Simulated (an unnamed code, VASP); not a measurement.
**One calculation of Hf2BCl6, two programs**

```
CELL_PARAMETERS angstrom
0.00000 4.31570 4.31570
4.31570 0.00000 4.31570
4.31570 4.31570 0.00000
ATOMIC_POSITIONS crystal
Hf 0.25000 0.25000 0.25000
Hf 0.75000 0.75000 0.75000
B 0.00000 0.00000 0.00000
Cl 0.75393 0.24607 0.24607
Cl 0.24607 0.75393 0.75393
Cl 0.24607 0.75393 0.24607
Cl 0.75393 0.24607 0.75393
Cl 0.24607 0.24607 0.75393
Cl 0.75393 0.75393 0.24607
```

Change from the starting cell: ordered vacancies on the cation sites of perovskite (Fm-3m, No. 225).

Alike in both runs: functional PBE; k mesh 4 × 4 × 4; occupations gaussian, width 0.1 eV; no spin polarisation.

The unnamed code relaxed the structure, and its values are those at the end. VASP's run is a single point on that final structure, the one shown.

```csv
,VASP,unnamed code
version,VASP 6.6.1,unnamed code
potentials or method,"VASP PAW PBE potentials, release 64 (Hf_pv, B, Cl)","scalar-relativistic, plane waves, PAW"
plane-wave cutoff (eV),520,420
valence electrons in the cell,65,97
```

|  | VASP | unnamed code | unnamed code less VASP |
| --- | --- | --- | --- |
| gap on the k mesh at the Fermi level (eV) | none | none | - |
| pressure (GPa) | -0.3 | 0.1 | +0.34 |
| rms of the force components (eV/Å) | 0.006 | 0.000 | -0.0057 |

A gap of «none» marks a metal or a gap that the smearing closes. With one functional, cell and mesh, what is left measures potentials, basis and numerics. VASP's potentials hold 65 valence electrons a cell and the unnamed code's 97, so a difference there can come from the potentials and not from the codes.

Neither program's run includes spin-orbit coupling.

Time and hardware:

|  | unnamed code | VASP |
| --- | --- | --- |
| wall time | 65 s | not given |
| run on | 1 thread | 1 core |
| processor | Arm Neoverse N1 | Intel Xeon 6975P-C (Granite Rapids) |
| launch command | `dft run input.yaml --threads 1 --pin off --max-ram 2048MiB --backend cpu --events-out ev --progress --plain --runs-dir out` | `mpirun -np 1 vasp_std > vasp.out` |

Each time is that of a single run on a shared host, so it is rough. The unnamed code's time covers its whole relaxation, of 7 steps. The unnamed code was a development build. These times show the scale of the cost.
